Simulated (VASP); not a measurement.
Wanted: the native input for a VASP 6.6.1 run.

* Task: single point
* Functional: PBE
* Dispersion: D3(BJ)
* Potentials or basis: VASP PAW PBE potentials, release 64 (Pt, Se)
* Cutoff: 400 eV
* k mesh: 9 × 9 × 1
* Occupations: gaussian, width 0.05 eV
* Spin: no spin polarisation
* Dipole correction: yes
* Further INCAR settings: ALGO = Normal; EDIFF = 1e-06; NBANDS = 18; NELMDL = -8

The structure of PtSe2 lies in POSCAR:

```
PtSe2
1.0
    3.7062872862      0.0000000000      0.0000000000
   -1.8531436431      3.2097389436      0.0000000000
    0.0000000000      0.0000000000     19.6499254144
Pt Se
1 2
Direct
    0.0000000000      0.0000000000      0.2709914972
    0.3333333333      0.6666666667      0.3384198807
    0.6666666667      0.3333333333      0.2035631136
```

These files were run (other wordings do the same):

INCAR

```
ALGO     = Normal         # electronic algorithm
DIPOL    = 0.5 0.5 0.271
EDIFF    = 1E-6           # SCF threshold, eV
ENCUT    = 400            # plane-wave cutoff, eV
GGA      = PE             # functional
GGA_COMPAT= False        
IDIPOL   = 3            
ISIF     = 2              # what is computed and relaxed
ISMEAR   = 0              # smearing method
IVDW     = 12             # dispersion correction
LASPH    = True           # aspherical terms in the spheres
LCHARG   = False          # write CHGCAR
LDIPOL   = True         
LREAL    = False          # projectors in reciprocal space
LWAVE    = False          # write WAVECAR
NBANDS   = 18             # bands
NELM     = 120            # most SCF steps
NELMDL   = -8           
PREC     = Accurate       # precision mode
SIGMA    = 0.05           # smearing width, eV
```

KPOINTS

```
k-points
0
Gamma
  9 9 1
```

Potentials or basis: VASP PAW PBE potentials, release 64 (Pt, Se).

Run with:

```console
$ cat potpaw_PBE.64/Pt/POTCAR potpaw_PBE.64/Se/POTCAR > POTCAR
$ mpirun -np 1 vasp_std > vasp.out
```

It gave:

```
Band gap on the k mesh     : 1.35 eV (least direct gap 1.58 eV)
Dispersion energy per atom : -0.299 eV
```

Caveat: spin-orbit coupling is left out, which moves the levels of the heavy elements.

It took 54 s on 1 thread of Intel Xeon 8481C (shared host), peak memory 0.27 GiB.
